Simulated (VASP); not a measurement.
Here is a VASP 6.6.1 calculation.

File POSCAR:

```
Pt3Rh
1.0
    3.8732000000     -0.0237600000     -0.0581100000
   -0.0237600000      4.0435800000      0.0412100000
   -0.0581100000      0.0412100000      3.7718400000
Rh Pt
1 3
Direct
    0.4941400000      0.4967000000      0.4973500000
    0.4967741497      0.9924107185      0.9913291483
    0.0027800000      0.5037400000      0.9949300000
    0.0018400000      0.9999200000      0.5026700000
```

File INCAR.step1:

```
SYSTEM = Pt3Rh
ALGO = Normal
EDIFF = 1E-4
ENCUT = 520
GGA = PE
ISMEAR = -1
LASPH = .TRUE.
LCHARG = .FALSE.
LREAL = .FALSE.
LWAVE = .TRUE.
NBANDS = 30
NELM = 60
PREC = Accurate
SIGMA = 0.05
```

File INCAR.step2:

```
SYSTEM = Pt3Rh
ALGO = Normal
EDIFF = 1E-6
ENCUT = 520
ISIF = 2
ISMEAR = -1
ISTART = 1
LASPH = .TRUE.
LCHARG = .FALSE.
LMIXTAU = .TRUE.
LREAL = .FALSE.
LWAVE = .FALSE.
METAGGA = R2SCAN
NBANDS = 30
NELM = 60
PREC = Accurate
SIGMA = 0.05
```

KPOINTS

```
k-points
0
G
  4 4 4
  0 0 0
```

Potentials or basis: VASP PAW PBE potentials, release 64 (Rh_pv, Pt).

Command:

```sh
$ cat potpaw_PBE.64/Rh_pv/POTCAR potpaw_PBE.64/Pt/POTCAR > POTCAR
$ cp INCAR.step1 INCAR
$ mpirun -np 1 vasp_std > vasp.out
$ cp INCAR.step2 INCAR
$ mpirun -np 1 vasp_std > vasp.out
```

(1) Estimate the largest force.

(2) Predict the pressure.

Results:

(1) 0.689 eV/Å.

(2) 5.5 GPa.

Caveat: the k points lie up to 0.42 Å⁻¹ apart; the PAW data sets were made with another functional, which shifts forces and pressure a little.

The r2SCAN single point behind this (4 atoms in its input) needed 1.9 min of wall time on one MPI rank of Intel Xeon 6975P-C (Granite Rapids). The host was shared, so the time is rough.
